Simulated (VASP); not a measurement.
Here is a VASP 6.6.1 calculation.

INCAR

```
SYSTEM = HfH22C7N4
PREC = Accurate ; ENCUT = 520
EDIFF = 1E-6 ; ISMEAR = 0
SIGMA = 0.02 ; LREAL = Auto
LASPH = .True. ; NELM = 120
ALGO = Normal ; ISIF = 2
LWAVE = .False. ; LCHARG = .False.
GGA = PE ; NBANDS = 63
GGA_COMPAT = .False. ; NELMDL = -8
```

The input KPOINTS:

```
Automatic mesh
0
Gamma
  1 1 1
  0 0 0
```

Contents of POSCAR:

```
HfH22C7N4
1.0
   17.0000000000      0.0000000000      0.0000000000
    0.0000000000     17.0000000000      0.0000000000
    0.0000000000      0.0000000000     17.0000000000
Hf N C H
1 4 7 22
Direct
    0.4971539819      0.4950210355      0.5147509295
    0.5756205274      0.5672263537      0.5709716847
    0.5578671446      0.4159169621      0.4465121393
    0.4262825275      0.5584385343      0.4411346474
    0.4279505664      0.4362376732      0.5946113009
    0.6293110893      0.5286426838      0.6252253046
    0.5870893594      0.6516415989      0.5686554825
    0.5318087119      0.3361943536      0.4301254469
    0.6350434458      0.4311503946      0.4130368657
    0.4182742046      0.5577101949      0.3562130063
    0.3722616335      0.6136354422      0.4781161679
    0.3483376196      0.4053311172      0.5857918027
    0.6204089242      0.4642693999      0.6249991630
    0.6916896032      0.5390157422      0.6094260345
    0.6211975956      0.5489845757      0.6866149849
    0.6474105537      0.6673388252      0.5495518737
    0.5456925671      0.6790968302      0.5273036136
    0.5780606971      0.6790409301      0.6271118392
    0.4738714484      0.3249403371      0.4565528678
    0.5269501213      0.3251554822      0.3660860733
    0.5731177864      0.2917461506      0.4539962332
    0.6799605865      0.3895845123      0.4355614926
    0.6347281063      0.4252812917      0.3481343967
    0.6548771640      0.4910701369      0.4272100278
    0.4593932888      0.5153179523      0.3300865541
    0.3579683308      0.5412031629      0.3377696213
    0.4305448381      0.6162272223      0.3303071890
    0.3831411595      0.6749563962      0.4589752622
    0.3100930900      0.5998393036      0.4643031773
    0.3782105698      0.6122587381      0.5427239070
    0.4478209676      0.4267506837      0.6505342092
    0.3259229482      0.4186584525      0.5265418334
    0.3455496530      0.3407646892      0.5929758710
    0.3063891886      0.4313528310      0.6280889867
```

Potentials or basis: VASP PAW PBE potentials, release 64 (Hf_pv, N, C, H).

Command:

```bash
$ cat potpaw_PBE.64/Hf_pv/POTCAR potpaw_PBE.64/N/POTCAR potpaw_PBE.64/C/POTCAR potpaw_PBE.64/H/POTCAR > POTCAR
$ mpirun -np 1 vasp_gam > vasp.out
```

**Question.** Predict the gap between the frontier levels.

**Answer.** 3.74 eV.

**Question.** Predict the largest force.

**Answer.** 0.122 eV/Å.

Forces in eV/Å, atoms in the order of the input:
```
Hf   0.001  0.006 -0.015
N   -0.081 -0.066 -0.060
N   -0.059  0.078  0.073
N    0.072 -0.066  0.069
N    0.084  0.041 -0.015
C    0.015 -0.023  0.019
C   -0.004  0.028 -0.014
C   -0.017 -0.011  0.007
C    0.021  0.019 -0.009
C   -0.002 -0.001 -0.025
C   -0.011  0.019  0.025
C   -0.023 -0.008 -0.006
H   -0.002 -0.023  0.000
H    0.016  0.001 -0.003
H    0.000  0.001  0.015
H    0.017  0.005 -0.005
H   -0.009  0.008 -0.010
H   -0.002  0.010  0.015
H   -0.020 -0.008  0.008
H   -0.003 -0.008 -0.021
H    0.012 -0.017  0.006
H    0.016 -0.014  0.006
H    0.002 -0.002 -0.021
H    0.008  0.018  0.003
H    0.012 -0.014 -0.010
H   -0.018 -0.006 -0.008
H    0.004  0.018 -0.011
H    0.002  0.020 -0.005
H   -0.019 -0.003 -0.003
H    0.001 -0.001  0.020
H   -0.004  0.006 -0.021
H   -0.002  0.003 -0.009
H   -0.003 -0.009  0.001
H   -0.004  0.000  0.002
```

Caveat: spin-orbit coupling is left out, which moves the levels of the heavy elements.

The PBE single point behind this (34 atoms in its input) took 28 min of wall time on one MPI rank of AMD EPYC 7R13. The host was shared, so the time is rough.
